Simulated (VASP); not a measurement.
Wanted: the native input for a VASP 6.6.1 run.

```
Task                   : single point
Functional             : PBE
Dispersion             : D3(BJ)
Potentials or basis    : VASP PAW PBE potentials, release 64 (Ga_d, N)
Cutoff                 : 520 eV
k mesh                 : 12 × 12 × 1
Occupations            : gaussian, width 0.04 eV
Spin                   : no spin polarisation
Dipole correction      : yes
Further INCAR settings : ALGO = Normal; EDIFF = 1e-06; NBANDS = 16; NELMDL = -8
```

The structure of GaN (v_hb.b) lies in POSCAR:

```
GaN
1.0
    3.2065025127      0.0000000000      0.0000000000
   -1.6032512563      2.7769126333      0.0000000000
    0.0000000000      0.0000000000     21.3200000000
Ga N
1 1
Direct
    0.3333333333      0.6666666667      0.6416348891
    0.0000000000      0.0000000000      0.6440478685
```

One way to write it, as run:

INCAR

```
SYSTEM = GaN
PREC = Accurate
ENCUT = 520
EDIFF = 1E-6
ISMEAR = 0
SIGMA = 0.04
LREAL = .False.
LASPH = .True.
NELM = 120
ALGO = Normal
ISIF = 2
LWAVE = .False.
LCHARG = .False.
LDIPOL = .True.
IDIPOL = 3
DIPOL = 0.5 0.5 0.643
GGA = PE
IVDW = 12
NBANDS = 16
GGA_COMPAT = .False.
NELMDL = -8
```

KPOINTS

```
Automatic mesh
0
Gamma
  12 12 1
  0 0 0
```

Potentials or basis: VASP PAW PBE potentials, release 64 (Ga_d, N).

Run with:

```sh
$ cat potpaw_PBE.64/Ga_d/POTCAR potpaw_PBE.64/N/POTCAR > POTCAR
$ mpirun -np 1 vasp_std > vasp.out
```

Results of the run:

```json
{
 "Largest force": "0.180 eV/Å",
 "Band gap on the k mesh": "2.18 eV, indirect (least direct gap 2.47 eV)",
 "Dispersion energy per atom": "-0.089 eV"
}
```

Run time: 76 s on 1 thread of Intel(R) Xeon(R) Platinum 8375C CPU @ 2.90GHz (Ice Lake), with other jobs on the host, peak memory 0.31 GiB.
